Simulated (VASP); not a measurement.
# TiCo in VASP: a series of runs

TiCo is run at these levels: PBE; tasks: single point, relaxation of cell and atoms.

Program: VASP 6.6.1. These are calculated values, not measurements. Logs are shortened: lines on timing, memory, paths and dates and some standing lists are left out, and cuts for length are marked.

### 1 The cell of the first run

The typed cell holds 2 atoms: a = 2.970 Å, b = 2.970 Å, c = 2.978 Å, α = 90.00°, β = 90.00°, γ = 90.00°.

### 2 Single point, PBE

INCAR reads:

```
SYSTEM = TiCo
ALGO = Fast
EDIFF = 1E-6
ENCUT = 520
GGA = PE
ISIF = 2
ISMEAR = 0
LASPH = .True.
LCHARG = .True.
LELF = .True.
LREAL = .False.
LVHAR = .True.
LWAVE = .False.
NBANDS = 18
NELM = 60
PREC = Accurate
SIGMA = 0.1
```

KPOINTS reads:

```
k-points
0
Gamma
  6 6 6
  0 0 0
```

POSCAR reads:

```
TiCo
1.0
    2.9699120779      0.0000000000      0.0000000000
    0.0000000000      2.9699120779      0.0000000000
    0.0000000000      0.0000000000      2.9781276201
Ti Co
1 1
Direct
    0.5000000000      0.5000000000      0.5000000000
    0.0000000000      0.0000000000      0.0000000000
```

Potentials or basis: VASP PAW PBE potentials, release 64 (Ti_sv, Co).

Command:

```console
cat potpaw_PBE.64/Ti_sv/POTCAR potpaw_PBE.64/Co/POTCAR > POTCAR
mpirun -np 1 vasp_std > vasp.out
```

OUTCAR:

```text
SYSTEM = TiCo
   EDIFF = 1E-6
   ENCUT = 520
   GGA = PE
   ISIF = 2
   ISMEAR = 0
   LASPH = .True.
   LREAL = .False.
   NELM = 60
   PREC = Accurate

 ion  position               nearest neighbor table
   1  0.500  0.500  0.500-   2 2.57   2 2.57   2 2.57   2 2.57   2 2.57   2 2.57   2 2.57   2 2.57

   2  0.000  0.000  0.000-   1 2.57   1 2.57   1 2.57   1 2.57   1 2.57   1 2.57   1 2.57   1 2.57

  LATTYP: Found a simple tetragonal cell.
 ALAT       =     2.9699120779
 C/A-ratio  =     1.0027662577

  Lattice vectors:

 A1 = (   2.9699120779,   0.0000000000,   0.0000000000)
 A2 = (   0.0000000000,   2.9699120779,   0.0000000000)
 A3 = (   0.0000000000,   0.0000000000,   2.9781276201)

Analysis of symmetry for initial positions (statically):
=====================================================================
 Subroutine PRICEL returns:
 Original cell was already a primitive cell.

 Routine SETGRP: Setting up the symmetry group for a
 simple tetragonal supercell.

 Subroutine GETGRP returns: Found 16 space group operations
 (whereof 16 operations were pure point group operations)
 out of a pool of 16 trial point group operations.

The static configuration has the point symmetry D_4h.

Analysis of symmetry for dynamics (positions and initial velocities):
=====================================================================
 Subroutine PRICEL returns:
 Original cell was already a primitive cell.

 Routine SETGRP: Setting up the symmetry group for a
 simple tetragonal supercell.

 Subroutine GETGRP returns: Found 16 space group operations
 (whereof 16 operations were pure point group operations)
 out of a pool of 16 trial point group operations.

The dynamic configuration has the point symmetry D_4h.

 Subroutine INISYM returns: Found 16 space group operations
 (whereof 16 operations are pure point group operations),
 and found     1 'primitive' translations

----------------------------------------------------------------------------------------

                                     Primitive cell

  volume of cell :      26.2682

  direct lattice vectors                    reciprocal lattice vectors
     2.969912078  0.000000000  0.000000000     0.336710304  0.000000000  0.000000000
     0.000000000  2.969912078  0.000000000     0.000000000  0.336710304  0.000000000
     0.000000000  0.000000000  2.978127620     0.000000000  0.000000000  0.335781446

  length of vectors
     2.969912078  2.969912078  2.978127620     0.336710304  0.336710304  0.335781446

  position of ions in fractional coordinates (direct lattice)
     0.500000000  0.500000000  0.500000000
     0.000000000  0.000000000  0.000000000

  ion indices of the primitive-cell ions
   primitive index   ion index
                 1           1
                 2           2

----------------------------------------------------------------------------------------

 KPOINTS: k-points

Automatic generation of k-mesh.
 Grid dimensions read from file:
 generate k-points for:    6    6    6

 Generating k-lattice:

  Cartesian coordinates                     Fractional coordinates (reciprocal lattice)
     0.056118384  0.000000000  0.000000000     0.166666667  0.000000000  0.000000000
     0.000000000  0.056118384  0.000000000     0.000000000  0.166666667  0.000000000
     0.000000000  0.000000000  0.055963574     0.000000000  0.000000000  0.166666667

  Length of vectors
     0.056118384  0.056118384  0.055963574

  Shift w.r.t. Gamma in fractional coordinates (k-lattice)
     0.000000000  0.000000000  0.000000000

 Subroutine IBZKPT returns following result:
 ===========================================

 Found     40 irreducible k-points:

 Following reciprocal coordinates:
            Coordinates               Weight
  0.000000  0.000000  0.000000      1.000000
  0.166667  0.000000  0.000000      4.000000
  0.333333  0.000000  0.000000      4.000000
  0.500000  0.000000  0.000000      2.000000
  0.166667  0.166667  0.000000      4.000000
  0.333333  0.166667  0.000000      8.000000
[... 16 lines left out ...]
  0.333333  0.000000  0.333333      8.000000
  0.500000  0.000000  0.333333      4.000000
 [... further k-points ...]
   k-points           NKPTS =     40   k-points in BZ     NKDIM =     40   number of bands    NBANDS=     18
   number of dos      NEDOS =    301   number of ions     NIONS =      2
   total plane-waves  NPLWV =  13824
   dimension x,y,z NGX =    24 NGY =   24 NGZ =   24
   dimension x,y,z NGXF=    48 NGYF=   48 NGZF=   48
   ions per type =               1   1
   NGX,Y,Z   is equivalent  to a cutoff of  13.43, 13.43, 13.40 a.u.
   NGXF,Y,Z  is equivalent  to a cutoff of  26.87, 26.87, 26.79 a.u.
 SYSTEM =  TiCo
   PREC   = accura    normal or accurate (medium, high low for compatibility)
   ISTART =      0    job   : 0-new  1-cont  2-samecut
   ICHARG =      2    charge: 1-file 2-atom 10-const
   ISPIN  =      1    spin polarized calculation?
   LNONCOLLINEAR =      F non collinear calculations
   LSORBIT =      F    spin-orbit coupling
   LASPH  =      T    aspherical Exc in radial PAW
   ENCUT  =  520.0 eV  38.22 Ry    6.18 a.u.   5.52  5.52  5.54*2*pi/ulx,y,z
   NELM   =     60;   NELMIN=  2; NELMDL= -5     # of ELM steps
   EDIFF  = 0.1E-05   stopping-criterion for ELM
   LREAL  =      F    real-space projection
   EDIFFG = 0.1E-04   stopping-criterion for IOM
   NSW    =      0    number of steps for IOM
   IBRION =     -1    ionic relax: 0-MD 1-quasi-New 2-CG
   NFREE  =      0    steps in history (QN), initial steepest desc. (CG)
   ISIF   =      2    stress and relaxation
   ISYM   =      2    0-nonsym 1-usesym 2-fastsym
   POTIM  = 0.5000    time-step for ionic-motion
   TEBEG  =    0.0;   TEEND  =   0.0 temperature during run
   PSTRESS=    0.0 pullay stress
   NELECT =      21.0000    total number of electrons
   NUPDOWN=      -1.0000    fix difference up-down
   EMIN   =  10.00;   EMAX   =-10.00  energy-range for DOS
   EFERMI =   0.00;   METHOD = LEGACY
   ISMEAR =     0;   SIGMA  =   0.10  broadening in eV -4-tet -1-fermi 0-gaus
   EFERMI_NEDOS =   21; number of points for ismear=-14 and -15
   IALGO  =     68    algorithm
   IMIX   =      4    mixing-type and parameters
     AMIX     =   0.40;   BMIX     =  1.00
     AMIX_MAG =   1.60;   BMIX_MAG =  1.00
  volume/ion in A,a.u.               =      13.13        88.63
  Fermi-wavevector in a.u.,A,eV,Ry     =   1.519396  2.871243 31.409940  2.308565
  Thomas-Fermi vector in A             =   2.628388
   LORBIT       =      0    0 simple, 1 ext, 2 COOP (PROOUT), +10 PAW based schemes
   GGA     = PE    functional components
   LHFCALC =     F    Hartree Fock is set to
   AEXX    =    0.0000 exact exchange contribution
   IVDW    =     0    specifies the selected vdW correction
   LEPSILON=     F    determine dielectric tensor
   LRPA    =     F    only Hartree local field effects (RPA)
 non-spin polarized calculation
 RMM-DIIS sequential band-by-band and
 Gauss-broadening in eV      SIGMA  =   0.10
  energy-cutoff  :      520.00
  volume of cell :       26.27
 maximum number of plane-waves:       739
 NGX is ok and might be reduce to    24
   NGX = 11   NGY = 11   NGZ = 11

 number of electron      20.9999985 magnetization

 Free energy of the ion-electron system (eV)
  ---------------------------------------------------
  ext. energy  EPLUGINS =         0.00000000
  ---------------------------------------------------
  free energy    TOTEN  =       -15.66760810 eV

  energy without entropy =      -15.65561849  energy(sigma->0) =      -15.66161330

 E-fermi :   9.9881     XC(G=0): -12.6486

 val. band max:        9.9851233694   @ k =   0.5000   0.1667   0.0000
 cond. band min:      10.0535862265   @ k =   0.5000   0.3333   0.3333
 fundamental gap:      0.0684628572
 Fermi energy:         9.9880700606

 k-point     1 :       0.0000    0.0000    0.0000
  band No.  band energies     occupation
      1     -47.1671      2.00000
      2     -23.2529      2.00000
      3     -23.2493      2.00000
      4     -23.2493      2.00000
      5       2.3673      2.00000
      6       6.2639      2.00000
[... 10 lines left out ...]
     17      19.1865      0.00000
     18      19.1865      0.00000

 k-point     2 :       0.1667    0.0000    0.0000
  band No.  band energies     occupation
      1     -47.1587      2.00000
      2     -23.3291      2.00000
      3     -23.2471      2.00000
      4     -23.2435      2.00000
      5       2.9157      2.00000
      6       6.5021      2.00000
[... 10 lines left out ...]
     17      20.3027      0.00000
     18      20.3874      0.00000

 k-point     3 :       0.3333    0.0000    0.0000
  band No.  band energies     occupation
      1     -47.1417      2.00000
      2     -23.4861      2.00000
      3     -23.2355      2.00000
      4     -23.2320      2.00000
      5       4.3895      2.00000
      6       6.8246      2.00000
[... 10 lines left out ...]
     17      22.9958      0.00000
     18      23.0747      0.00000

 k-point     4 :       0.5000    0.0000    0.0000
  band No.  band energies     occupation
      1     -47.1333      2.00000
      2     -23.5633      2.00000
      3     -23.2297      2.00000
      4     -23.2261      2.00000
      5       6.0093      2.00000
      6       6.2853      2.00000
[... 375 lines left out ...]
      4     -23.2256      2.00000
      5       4.7536      2.00000
      6       6.8892      2.00000
[... 10 lines left out ...]
     17      20.3056      0.00000
     18      23.6089      0.00000

 k-point    23 :       0.3333    0.0000    0.3333
  band No.  band energies     occupation
      1     -47.1191      2.00000
      2     -23.4583      2.00000
      3     -23.4478      2.00000
      4     -23.2117      2.00000
      5       5.4919      2.00000
      6       6.6377      2.00000
[... 10 lines left out ...]
     17      18.6066      0.00000
     18      22.2157      0.00000

 k-point    24 :       0.5000    0.0000    0.3333
  band No.  band energies     occupation
      1     -47.1112      2.00000
      2     -23.5269      2.00000
      3     -23.4408      2.00000
      4     -23.2047      2.00000
      5       5.8559      2.00000
      6       6.3964      2.00000
[... 10 lines left out ...]
     17      19.3924      0.00000
     18      20.2512      0.00000

 [... further k-points ...]

------------------------ aborting loop because EDIFF is reached ----------------------------------------

  FORCE on cell =-STRESS in cart. coord.  units (eV):
  Direction    XX          YY          ZZ          XY          YZ          ZX
  --------------------------------------------------------------------------------------
  -------------------------------------------------------------------------------------
  Total       -0.0942773     -0.0942773     -0.1340529      0.0000000      0.0000000      0.0000000
  in kB       -5.7502563     -5.7502563     -8.1762913      0.0000000      0.0000000      0.0000000
  external PRESSURE =      -6.5589346 kB  Pullay stress =       0.0000000 kB

 VOLUME and BASIS-vectors are now :
 -----------------------------------------------------------------------------
  energy-cutoff  :      520.00
  volume of cell :       26.27
      direct lattice vectors                 reciprocal lattice vectors
     2.969912078  0.000000000  0.000000000     0.336710304  0.000000000  0.000000000
     0.000000000  2.969912078  0.000000000     0.000000000  0.336710304  0.000000000
     0.000000000  0.000000000  2.978127620     0.000000000  0.000000000  0.335781446

 POSITION                                       TOTAL-FORCE (eV/Angst)
 -----------------------------------------------------------------------------------
      1.48496      1.48496      1.48906         0.000000      0.000000      0.000000
      0.00000      0.00000      0.00000         0.000000      0.000000      0.000000
 -----------------------------------------------------------------------------------
    total drift:                                0.000000      0.000000     -0.000000

  FREE ENERGIE OF THE ION-ELECTRON SYSTEM (eV)
  ---------------------------------------------------
  free  energy   TOTEN  =       -15.6676081037 eV

  energy  without entropy=      -15.6556184867  energy(sigma->0) =      -15.66161330
```

It took 18 s on 1 thread of AMD EPYC 9R45 (Zen 5), shared host; peak memory 0.11 GiB.

Results:

```
Free energy            : -15.6676 eV
Pressure               : -0.7 GPa
Band gap on the k mesh : zero (an odd number of electrons rules out a gap without spin polarisation)
```

Caveat: the run has no spin polarisation.

### 3 Single point, PBE

INCAR reads:

```
SYSTEM = TiCo
ALGO = Fast
EDIFF = 1E-6
ENCUT = 520
GGA = PE
ISIF = 2
ISMEAR = 0
LASPH = .TRUE.
LCHARG = .FALSE.
LREAL = .FALSE.
LWAVE = .FALSE.
NBANDS = 18
NELM = 60
PREC = Accurate
SIGMA = 0.1
```

KPOINTS reads:

```
k-points
0
G
  18 18 18
  0 0 0
```

POSCAR reads:

```
TiCo
1.0
    2.9718605902      0.0000000000      0.0000000000
    0.0000000000      2.9718605902      0.0000000000
    0.0000000000      0.0000000000      2.9718605902
Ti Co
1 1
Direct
    0.5000000000      0.5000000000      0.5000000000
    0.0000000000      0.0000000000      0.0000000000
```

Potentials or basis: VASP PAW PBE potentials, release 64 (Ti_sv, Co).

Command:

```console
cat potpaw_PBE.64/Ti_sv/POTCAR potpaw_PBE.64/Co/POTCAR > POTCAR
mpirun -np 1 vasp_std > vasp.out
```

Run time: 94 s. Hardware: 1 thread of AMD EPYC 9R45 (Zen 5), shared host; peak memory 0.19 GiB.

Results (log left out):

```yaml
Free_energy: -15.6444 eV
Pressure: -0.6 GPa
Band_gap_on_the_k_mesh: zero (an odd number of electrons rules out a gap without spin polarisation)
```

Levels at points of the mesh, in eV from the Fermi level:
```csv
k point,band 8,band 9,band 10,band 11,band 12,band 13
"(0.00, 0.00, 0.00)",-1.47,-1.47,-1.47,0.79,0.79,2.75
"(0.50, 0.00, 0.00)",-1.55,-1.55,-1.04,-0.81,0.13,0.64
"(0.50, 0.50, 0.00)",-2.43,-0.59,-0.14,0.67,0.67,1.23
"(0.50, 0.50, 0.50)",-2.12,-2.12,-2.12,-0.56,-0.56,3.17
```

Caveat: the run has no spin polarisation. Spin polarisation is off, so any magnetic state and its effect on volume and gap are missing.

(Part 1 of 2 ends here.)
